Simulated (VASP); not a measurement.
The system is In3GaSb2N2.

```
In Ga Sb N
1.0
     4.61727    0.00000    0.00000
     0.00000    4.61727    0.00000
     0.00000    0.00000    8.17666
In Ga Sb N
3 1 2 2
Direct
  0.00000 0.00000 0.73316
  0.00000 0.00000 0.26684
  0.00000 0.00000 0.00000
  0.50000 0.50000 0.00000
  0.50000 0.00000 0.50000
  0.00000 0.50000 0.50000
  0.50000 0.00000 0.00000
  0.00000 0.50000 0.00000
```

The cell was generated, and may not be a known phase.

```yaml
Program: VASP 6.6.1
Task: relaxation of cell and atoms
Functional: PBE
Potentials_or_basis: VASP PAW PBE potentials, release 64 (In_d, Ga_d, Sb_d_GW, N)
Cutoff: 700 eV
k_mesh: 3 × 3 × 2
Occupations: gaussian, width 0.15 eV
Spin: no spin polarisation
```

At the start: pressure 13.7 GPa; volume 21.79 Å³/atom.

Problem. How do energy, volume and symmetry change on relaxing?

Solution. Over 20 steps the energy falls by 830.3 meV/atom and the volume is 26.83 Å³/atom (+23.1 %); space group P4/mmm (No. 123, to 0.1 Å) before and after.

The path:
```
step  energy change (eV)  largest force (eV/Å)  pressure (GPa)  volume (Å³)
   1              0.0000                8.8774           13.70       174.32
   2             -5.4140                1.5325           -1.10       219.05
   3             -5.3254                1.0143           -0.54       202.01
   4             -5.3771                1.5825           -0.96       217.58
   5             -5.3981                1.5282           -0.97       214.17
   6             -5.8169                1.4999            0.63       210.08
   7             -5.9664                0.7591            8.71       196.67
   8             -6.1807                1.3699            3.30       204.43
   9             -6.2183                1.1498            5.63       200.62
  10             -6.3665                0.7352            4.84       204.18
  11             -6.4326                0.2014            3.92       208.77
  12             -6.5713                0.1824            1.85       213.71
  13             -6.6220                0.1586           -0.43       220.25
  14             -6.6230                0.1615           -0.19       219.48
  15             -6.6230                0.1623           -0.12       219.26
  16             -6.6245                0.1609           -0.11       219.02
  17             -6.6288                0.1570           -0.06       218.27
  18             -6.6353                0.1477            0.04       216.77
  19             -6.6398                0.1170            0.27       213.77
  20             -6.6423                0.0469           -0.05       214.64
```

Final structure:
```yaml
crystal:
  lattice:
    - [4.31128, 0.00000, 0.00000]
    - [0.00000, 4.31128, 0.00000]
    - [0.00000, 0.00000, 11.54795]
  atoms:
    - { symbol: In, position: [0.00000, 0.00000, 0.71770] }
    - { symbol: In, position: [0.00000, 0.00000, 0.28230] }
    - { symbol: In, position: [0.00000, 0.00000, 0.00000] }
    - { symbol: Ga, position: [0.50000, 0.50000, 0.00000] }
    - { symbol: Sb, position: [0.50000, 0.00000, 0.50000] }
    - { symbol: Sb, position: [0.00000, 0.50000, 0.50000] }
    - { symbol: N, position: [0.50000, 0.00000, 0.00000] }
    - { symbol: N, position: [0.00000, 0.50000, 0.00000] }
```

Caveat: the k points lie up to 0.49 Å⁻¹ apart in the final cell; the volume moved by over 15 % at a fixed basis, so the end points are rough; the relaxation stopped at a loose force limit of 0.08 eV/Å, so its end isn't a converged minimum.

The PBE cell relaxation behind this (8 atoms in its input) took 42 min of wall time on one MPI rank of Intel Xeon Platinum 8375C (Ice Lake). The command was `mpirun -np 1 vasp_std > vasp.out`. The host was shared with other jobs, which can slow a run.
